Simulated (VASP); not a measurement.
**La2FeCo2C: single point with PBE**

La2FeCo2C:

```
La Co Fe C
1.0
    -2.03730    2.97381    4.47276
     4.07461    0.00000    0.00000
     2.03730    2.97381   -4.47276
La Co Fe C
2 2 1 1
Direct
  0.30654 0.80654 0.69346
  0.69346 0.19346 0.30654
  0.79647 0.50000 0.79647
  0.20353 0.50000 0.20353
  0.00000 0.00000 0.00000
  0.50000 0.50000 0.50000
```

- Program: VASP 6.6.1
- Task: single point
- Functional: PBE
- Potentials or basis: VASP PAW PBE potentials, release 64 (La, Co_sv, Fe_sv, C_h)
- Cutoff: 1300 eV
- k mesh: 5 × 5 × 5
- Occupations: gaussian, width 0.0121 eV
- Spin: no spin polarisation
- Dipole correction: no
- Further INCAR settings: ALGO = Normal; EDIFF = 1e-06; NBANDS = 47

| Item | Value |
| --- | --- |
| Pressure | -0.2 GPa |
| Largest force | 0.020 eV/Å |
| Band gap on the k mesh | zero (bands 38 and 39 overlap by 0.30 eV) |

Forces in eV/Å, atoms in the order of the input:
```
La   0.000  0.000 -0.003
La   0.000  0.000  0.003
Co   0.000  0.020  0.000
Co   0.000 -0.020  0.000
Fe   0.000  0.000  0.000
C    0.000  0.000  0.000
```

Stress tensor (GPa, compression positive):
```
-0.24  0.00  0.00
 0.00 -0.13  0.00
 0.00  0.00 -0.16
```

Levels at points of the mesh, in eV from the Fermi level:
| k point | band 34 | band 35 | band 36 | band 37 | band 38 | band 39 | band 40 | band 41 | band 42 | band 43 |
| --- | --- | --- | --- | --- | --- | --- | --- | --- | --- | --- |
| (0.00, 0.00, 0.00) | -1.23 | -1.08 | -0.96 | -0.62 | -0.56 | -0.08 | 0.04 | 0.33 | 0.65 | 1.56 |

Run time: 27 min on 1 thread of Intel(R) Xeon(R) Platinum 8259CL CPU @ 2.50GHz (Skylake/Cascade Lake), with other jobs on the host, peak memory 0.96 GiB.

Caveat: spin-orbit coupling is left out, which moves the levels of the heavy elements; the run has no spin polarisation. Spin polarisation is off, so any magnetic state and its effect on volume and gap are missing.
